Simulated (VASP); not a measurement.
# SnTe (Fm-3m) in VASP: vibrations by perturbation theory with PBE

Aim: the vibrations by perturbation theory of SnTe with PBE.

Program: VASP 6.6.1. These are calculated values, not measurements. Logs are shortened: lines on timing, memory, paths and dates and some standing lists are left out, and cuts for length are marked.

## 1. The cell of the first run

The structure is cubic, space group Fm-3m (No. 225). The conventional cell has a = 6.411 Å, b = 6.411 Å, c = 6.411 Å, α = 90.00°, β = 90.00°, γ = 90.00°. Sn (site symmetry m-3m) has 6 Te at 3.21 Å within 4.2 Å. Te (site symmetry m-3m) has 6 Sn at 3.21 Å within 4.2 Å.

## 2. Vibrations by perturbation theory, PBE

Contents of INCAR:

```
SYSTEM = SnTe
ALGO = Normal
EDIFF = 1E-8
ENCUT = 500
GGA = PE
GGA_COMPAT = .False.
IBRION = 8
ISIF = 2
ISMEAR = 0
LASPH = .True.
LCHARG = .False.
LREAL = .False.
LWAVE = .False.
NELM = 120
NSW = 1
PREC = Accurate
SIGMA = 0.01
```

Contents of KPOINTS:

```
k-points
0
Gamma
  10 10 10
  0 0 0
```

Contents of POSCAR:

```
SnTe
1.0
    0.0000000000      3.2054462623      3.2054462623
    3.2054462623      0.0000000000      3.2054462623
    3.2054462623      3.2054462623      0.0000000000
Sn Te
1 1
Direct
    0.0000000000      0.0000000000      0.0000000000
    0.5000000000      0.5000000000      0.5000000000
```

Potentials or basis: VASP PAW PBE potentials, release 64 (Sn_d, Te).

The run is started by

```console
> cat potpaw_PBE.64/Sn_d/POTCAR potpaw_PBE.64/Te/POTCAR > POTCAR
> mpirun -np 1 vasp_std > vasp.out
```

OUTCAR:

```text
SYSTEM = SnTe
   EDIFF = 1E-8
   ENCUT = 500
   GGA = PE
   IBRION = 8
   ISIF = 2
   ISMEAR = 0
   LASPH = .True.
   LREAL = .False.
   NELM = 120
   NSW = 1
   PREC = Accurate

 ion  position               nearest neighbor table
   1  0.000  0.000  0.000-   2 3.21   2 3.21   2 3.21   2 3.21   2 3.21   2 3.21
   2  0.500  0.500  0.500-   1 3.21   1 3.21   1 3.21   1 3.21   1 3.21   1 3.21

  LATTYP: Found a face centered cubic cell.
 ALAT       =     6.4108925246

  Lattice vectors:

 A1 = (   0.0000000000,   3.2054462623,   3.2054462623)
 A2 = (   3.2054462623,   0.0000000000,   3.2054462623)
 A3 = (   3.2054462623,   3.2054462623,   0.0000000000)

Analysis of symmetry for initial positions (statically):
=====================================================================
 Subroutine PRICEL returns:
 Original cell was already a primitive cell.

 Routine SETGRP: Setting up the symmetry group for a
 face centered cubic supercell.

 Subroutine GETGRP returns: Found 48 space group operations
 (whereof 48 operations were pure point group operations)
 out of a pool of 48 trial point group operations.

The static configuration has the point symmetry O_h .

Analysis of symmetry for dynamics (positions and initial velocities):
=====================================================================
 Subroutine PRICEL returns:
 Original cell was already a primitive cell.

 Routine SETGRP: Setting up the symmetry group for a
 face centered cubic supercell.

 Subroutine GETGRP returns: Found 48 space group operations
 (whereof 48 operations were pure point group operations)
 out of a pool of 48 trial point group operations.

The dynamic configuration has the point symmetry O_h .

 Subroutine INISYM returns: Found 48 space group operations
 (whereof 48 operations are pure point group operations),
 and found     1 'primitive' translations

----------------------------------------------------------------------------------------

                                     Primitive cell

  volume of cell :      65.8712

  direct lattice vectors                    reciprocal lattice vectors
     0.000000000  3.205446262  3.205446262    -0.155984521  0.155984521  0.155984521
     3.205446262  0.000000000  3.205446262     0.155984521 -0.155984521  0.155984521
     3.205446262  3.205446262  0.000000000     0.155984521  0.155984521 -0.155984521

  length of vectors
     4.533185578  4.533185578  4.533185578     0.270173116  0.270173116  0.270173116

  position of ions in fractional coordinates (direct lattice)
     0.000000000  0.000000000  0.000000000
     0.500000000  0.500000000  0.500000000

  ion indices of the primitive-cell ions
   primitive index   ion index
                 1           1
                 2           2

----------------------------------------------------------------------------------------

 KPOINTS: k-points

Automatic generation of k-mesh.
 Grid dimensions read from file:
 generate k-points for:   10   10   10

 Generating k-lattice:

  Cartesian coordinates                     Fractional coordinates (reciprocal lattice)
    -0.015598452  0.015598452  0.015598452     0.100000000  0.000000000  0.000000000
     0.015598452 -0.015598452  0.015598452     0.000000000  0.100000000  0.000000000
     0.015598452  0.015598452 -0.015598452     0.000000000  0.000000000  0.100000000

  Length of vectors
     0.027017312  0.027017312  0.027017312

  Shift w.r.t. Gamma in fractional coordinates (k-lattice)
     0.000000000  0.000000000  0.000000000

 Subroutine IBZKPT returns following result:
 ===========================================

 Found     47 irreducible k-points:

 Following reciprocal coordinates:
            Coordinates               Weight
  0.000000  0.000000  0.000000      1.000000
  0.100000  0.000000  0.000000      8.000000
  0.200000  0.000000  0.000000      8.000000
  0.300000  0.000000  0.000000      8.000000
  0.400000  0.000000  0.000000      8.000000
  0.500000  0.000000  0.000000      4.000000
[... 16 lines left out ...]
  0.300000  0.300000  0.000000      6.000000
  0.400000  0.300000  0.000000     24.000000
 [... further k-points ...]
   k-points           NKPTS =     47   k-points in BZ     NKDIM =     47   number of bands    NBANDS=     14
   number of dos      NEDOS =    301   number of ions     NIONS =      2
[... 18 lines left out ...]
   EDIFFG = 0.1E-06   stopping-criterion for IOM
   NSW    =      1    number of steps for IOM
   IBRION =      8    ionic relax: 0-MD 1-quasi-New 2-CG
   NFREE  =      0    steps in history (QN), initial steepest desc. (CG)
   ISIF   =      2    stress and relaxation
   ISYM   =      2    0-nonsym 1-usesym 2-fastsym
   POTIM  = 0.5000    time-step for ionic-motion
   TEBEG  =    0.0;   TEEND  =   0.0 temperature during run
   PSTRESS=    0.0 pullay stress
   NELECT =      20.0000    total number of electrons
   NUPDOWN=      -1.0000    fix difference up-down
   EMIN   =  10.00;   EMAX   =-10.00  energy-range for DOS
   EFERMI =   0.00;   METHOD = LEGACY
   ISMEAR =     0;   SIGMA  =   0.01  broadening in eV -4-tet -1-fermi 0-gaus
   EFERMI_NEDOS =   21; number of points for ismear=-14 and -15
   IALGO  =     38    algorithm
   IMIX   =      4    mixing-type and parameters
     AMIX     =   0.40;   BMIX     =  1.00
     AMIX_MAG =   1.60;   BMIX_MAG =  1.00
  volume/ion in A,a.u.               =      32.94       222.26
  Fermi-wavevector in a.u.,A,eV,Ry     =   1.100322  2.079306 16.472679  1.210708
  Thomas-Fermi vector in A             =   2.236731
   LORBIT       =      0    0 simple, 1 ext, 2 COOP (PROOUT), +10 PAW based schemes
   GGA     = PE    functional components
   LHFCALC =     F    Hartree Fock is set to
   AEXX    =    0.0000 exact exchange contribution
   IVDW    =     0    specifies the selected vdW correction
   LEPSILON=     F    determine dielectric tensor
   LRPA    =     F    only Hartree local field effects (RPA)
 non-spin polarized calculation
 Gauss-broadening in eV      SIGMA  =   0.01
  energy-cutoff  :      500.00
  volume of cell :       65.87
 maximum number of plane-waves:      1695
 NGX is ok and might be reduce to    36

--------------------------------------- Ionic step        1  -------------------------------------------

 number of electron      20.0000005 magnetization

 Free energy of the ion-electron system (eV)
  ---------------------------------------------------
  ext. energy  EPLUGINS =         0.00000000
  ---------------------------------------------------
  free energy    TOTEN  =        -7.56495373 eV

  energy without entropy =       -7.56495368  energy(sigma->0) =       -7.56495371

 E-fermi :   6.3463     XC(G=0):  -9.2636

 val. band max:        6.3200163863   @ k =   0.5000   0.0000   0.0000
 cond. band min:       6.3726413562   @ k =   0.5000   0.0000   0.0000
 fundamental gap:      0.0526249699
 Fermi energy:         6.3463289721

 k-point     1 :       0.0000    0.0000    0.0000
  band No.  band energies     occupation
      1     -15.5603      2.00000
      2     -15.5603      2.00000
      3     -15.5573      2.00000
      4     -15.5573      2.00000
      5     -15.5573      2.00000
      6      -6.1037      2.00000
      7       1.4539      2.00000
      8       4.3228      2.00000
      9       4.3228      2.00000
     10       4.3228      2.00000
     11       9.5663      0.00000
     12       9.5663      0.00000
     13       9.5663      0.00000
     14      11.1709      0.00000
[... 377 lines left out ...]
      1     -15.5698      2.00000
      2     -15.5592      2.00000
      3     -15.5579      2.00000
      4     -15.5508      2.00000
      5     -15.5505      2.00000
      6      -5.0308      2.00000
      7      -0.4610      2.00000
      8       2.6009      2.00000
      9       3.1547      2.00000
     10       3.3204      2.00000
     11       9.2025      0.00000
     12       9.9970      0.00000
     13      10.1317      0.00000
     14      10.4279      0.00000

 [... further k-points ...]

------------------------ aborting loop because EDIFF is reached ----------------------------------------

  FORCE on cell =-STRESS in cart. coord.  units (eV):
  Direction    XX          YY          ZZ          XY          YZ          ZX
  --------------------------------------------------------------------------------------
  -------------------------------------------------------------------------------------
  Total       -0.0086254     -0.0086254     -0.0086254     -0.0000000     -0.0000000     -0.0000000
  in kB       -0.2097938     -0.2097938     -0.2097938     -0.0000000     -0.0000000     -0.0000000
  external PRESSURE =      -0.2097938 kB  Pullay stress =       0.0000000 kB

 VOLUME and BASIS-vectors are now :
 -----------------------------------------------------------------------------
  energy-cutoff  :      500.00
  volume of cell :       65.87
      direct lattice vectors                 reciprocal lattice vectors
     0.000000000  3.205446262  3.205446262    -0.155984521  0.155984521  0.155984521
     3.205446262  0.000000000  3.205446262     0.155984521 -0.155984521  0.155984521
     3.205446262  3.205446262  0.000000000     0.155984521  0.155984521 -0.155984521

 POSITION                                       TOTAL-FORCE (eV/Angst)
 -----------------------------------------------------------------------------------
      0.00000      0.00000      0.00000         0.000000      0.000000     -0.000000
      3.20545      3.20545      3.20545        -0.000000     -0.000000      0.000000
 -----------------------------------------------------------------------------------
    total drift:                               -0.000000      0.000000      0.000000

  FREE ENERGIE OF THE ION-ELECTRON SYSTEM (eV)
  ---------------------------------------------------
  free  energy   TOTEN  =        -7.5649537294 eV

  energy  without entropy=       -7.5649536850  energy(sigma->0) =       -7.56495371

[... ionic steps 2 to 3 ...]

--------------------------------------- Ionic step        4  -------------------------------------------

------------------------ aborting loop because EDIFF is reached ----------------------------------------

[... ionic steps 5 to 6 ...]

--------------------------------------- Ionic step        7  -------------------------------------------

 Free energy of the ion-electron system (eV)
  ---------------------------------------------------
  ---------------------------------------------------
  free energy    TOTEN  =        -0.04859517 eV

  energy without entropy =       -0.04859517

------------------------ aborting loop because EDIFF is reached ----------------------------------------

 INTERNAL STRAIN TENSOR  FOR ION    2  DIRECTION 1   (eV/Angst):
 -----------------------------------------------------------------------------
    -0.00156  0.00000  0.00000
     0.00000  0.00709  0.00000
    -0.00000  0.00000  0.00709

 INTERNAL STRAIN TENSOR FOR ION    2 for displacements in x,y,z  (eV/Angst):
          X           Y           Z          XY          YZ          ZX
  --------------------------------------------------------------------------------
  x     0.00000     0.00000     0.00000     0.00000     0.00000     0.00000
  y     0.00000     0.00000     0.00000     0.00000     0.00000     0.00000
  z     0.00000     0.00000     0.00000     0.00000     0.00000     0.00000

 SECOND DERIVATIVES (NOT SYMMETRIZED)
 ------------------------------------
               1X          1Y          1Z          2X          2Y          2Z
  1X     0.530935    0.000000    0.000000   -0.530935    0.000000    0.000000
  1Y     0.000000    0.530935    0.000000    0.000000   -0.530935    0.000000
  1Z     0.000000    0.000000    0.530935    0.000000    0.000000   -0.530935
  2X    -0.548001    0.000000    0.000000    0.548001    0.000000    0.000000
  2Y     0.000000   -0.548001    0.000000    0.000000    0.548001    0.000000
  2Z     0.000000    0.000000   -0.548001    0.000000    0.000000    0.548001

 Eigenvectors and eigenvalues of the dynamical matrix
 ----------------------------------------------------

   1 f  =    0.011576 THz     0.072733 2PiTHz    0.386129 cm-1     0.047874 meV
             X         Y         Z           dx          dy          dz
      0.000000  0.000000  0.000000    -0.633824   -0.153452   -0.254122
      3.205446  3.205446  3.205446    -0.646813   -0.156596   -0.259330
[... 21 lines left out ...]
   6 f/i=    1.463845 THz     9.197611 2PiTHz   48.828623 cm-1     6.053975 meV
             X         Y         Z           dx          dy          dz
      0.000000  0.000000  0.000000     0.714242   -0.000000   -0.000000
      3.205446  3.205446  3.205446    -0.699899   -0.000000   -0.000000

--------------------------------------------------------------------------------------------------------

 ELASTIC MODULI CONTR FROM IONIC RELAXATION (kBar)
 Direction    XX          YY          ZZ          XY          YZ          ZX
 --------------------------------------------------------------------------------
 XX           0.0000      0.0000      0.0000      0.0000      0.0000      0.0000
 YY           0.0000      0.0000      0.0000      0.0000      0.0000      0.0000
 ZZ           0.0000      0.0000      0.0000      0.0000      0.0000      0.0000
 XY           0.0000      0.0000      0.0000      0.0000      0.0000      0.0000
 YZ           0.0000      0.0000      0.0000      0.0000      0.0000      0.0000
 ZX           0.0000      0.0000      0.0000      0.0000      0.0000      0.0000
 --------------------------------------------------------------------------------
```

Wall time 4.9 min (1 thread of Intel Xeon (Emerald Rapids), shared host); peak memory 0.41 GiB.

Results:

```yaml
Highest_phonon_frequency_at_Γ_LO-TO_splitting_left_out: 0 cm⁻¹
Most_unstable_mode: 49i cm⁻¹
```

Phonon frequencies in cm⁻¹ (negative: imaginary):
| q point | frequencies |
| --- | --- |
| (0.000, 0.000, 0.000) | -49 -49 -49 0 0 0 |

Caveat: some modes are imaginary; spin-orbit coupling is left out, which moves the levels of the heavy elements.
